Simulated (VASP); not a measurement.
Pa2C, 3 atoms in the cell. The structure is trigonal, space group P-3m1 (No. 164). Conventional cell: a = 3.339 Å, b = 3.339 Å, c = 5.894 Å, α = 90.00°, β = 90.00°, γ = 120.00°. Pa (site symmetry 3m) has 3 C at 2.41 Å within 3.2 Å. C (site symmetry -3m) has 6 Pa at 2.41 Å within 3.2 Å. 

| Quantity | Value |
| --- | --- |
| Program | VASP 6.6.1 |
| Task | single point |
| Functional | PBEsol |
| Potentials or basis | VASP PAW PBE potentials, release 64 (Pa, C) |
| Cutoff | 520 eV |
| k mesh | 10 × 10 × 6 |
| Occupations | gaussian, width 0.05 eV |
| Spin | collinear spin |
| Starting moments | [0.05, 0.05, 0.0] μB |
| Dipole correction | no |
| Further INCAR settings | ALGO = Normal; EDIFF = 1e-06; NBANDS = 26 |

Potentials or basis: VASP PAW PBE potentials, release 64 (Pa, C).

Launch:

```console
$ cat potpaw_PBE.64/Pa/POTCAR potpaw_PBE.64/C/POTCAR > POTCAR
$ mpirun -np 1 vasp_std > vasp.out
```

Hardware: 1 thread of AMD EPYC 7R43 64-Core Processor (Zen 3), with other jobs on the host.

Problem. Estimate the wall time of this run.

Solution. It took 7 min on 1 thread of AMD EPYC 7R43 64-Core Processor (Zen 3), with other jobs on the host, peak memory 0.3 GiB. Counts: scf iterations 14, k points 72.
